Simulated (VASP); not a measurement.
A run of VASP 6.6.1 is set up as follows.

File INCAR:

```
PREC = Accurate
ENCUT = 520
EDIFF = 1E-7
ISMEAR = 0
SIGMA = 0.02
LREAL = False
LASPH = True
NELM = 120
ALGO = Normal
ISIF = 2
LWAVE = False
LCHARG = False
GGA = PE
IBRION = 2
NSW = 60
EDIFFG = -0.002
GGA_COMPAT = False
NELMIN = 4
```

KPOINTS

```
regular mesh
0
Gamma
  8 8 8
```

The input POSCAR:

```
BeTe
1.0
   -0.0145072055      2.8183896553      2.8422542932
    2.8183896553     -0.0145072055      2.8422542932
    2.8038824498      2.8038824498      0.0000000000
Be Te
1 1
Direct
   -0.0005975005     -0.0005975005      0.0005975005
    0.2505975005      0.2505975005      0.2494024995
```

Potentials or basis: VASP PAW PBE potentials, release 64 (Be, Te).

Launch:

```console
$ cat potpaw_PBE.64/Be/POTCAR potpaw_PBE.64/Te/POTCAR > POTCAR
$ mpirun -np 1 vasp_std > vasp.out
```

(1) What does it give for the band gap on the k mesh?

Answers

(1) 1.93 eV (least direct gap 3.51 eV).

Caveat: the cell differs from its parent crystal (strained cell); spin-orbit coupling is left out, which moves the levels of the heavy elements.

The PBE relaxation behind this (2 atoms in its input) took 20 s on one MPI rank of virtual AMD Turin. The host was shared with other jobs, which can slow a run.
